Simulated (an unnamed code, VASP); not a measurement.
## Two plane-wave programs on SiC

```
Si C
1.0
     3.06039    0.00000    0.00000
    -1.53020    2.65038    0.00000
     0.00000    0.00000    5.02230
Si C
2 2
Direct
  0.33333 0.66667 0.00459
  0.66667 0.33333 0.50459
  0.33333 0.66667 0.38041
  0.66667 0.33333 0.88041
```

Alike in both runs: functional PBEsol; k mesh 8 × 8 × 6; no spin polarisation.

The unnamed code relaxed the structure, and its values are those at the end. VASP's run is a single point on that final structure, the one shown.

|  | VASP | unnamed code |
| --- | --- | --- |
| version | VASP 6.6.1 | unnamed code |
| potentials or method | VASP PAW PBE potentials, release 64 (Si, C) | PAW with the unnamed code's default frozen-core files, scalar-relativistic |
| plane-wave cutoff (eV) | 600 | 420 |
| occupations | gaussian, width 0.01 eV | fixed |
| valence electrons in the cell | 16 | 16 |

```csv
,VASP,unnamed code,unnamed code less VASP
gap on the k mesh at the Fermi level (eV),2.35,2.36,+0.010
pressure (GPa),3.7,3.5,-0.23
```

VASP's potentials were made for PBE, not for PBEsol.

Time and hardware:

|  | unnamed code | VASP |
| --- | --- | --- |
| wall time | 1.8 s | not given |
| run on | 2 threads | 1 core |
| processor | Arm Neoverse V1 | Intel Xeon 8259CL |
| launch command | `dft run input.yaml --threads 2 --pin off --max-ram 6144MiB --backend cpu --events-out ev --progress --plain --runs-dir out` | `mpirun -np 1 vasp_std > vasp.out` |

Each run was timed once on a host shared with other jobs, which can slow it. The unnamed code's time covers its whole relaxation. The unnamed code was a development build.
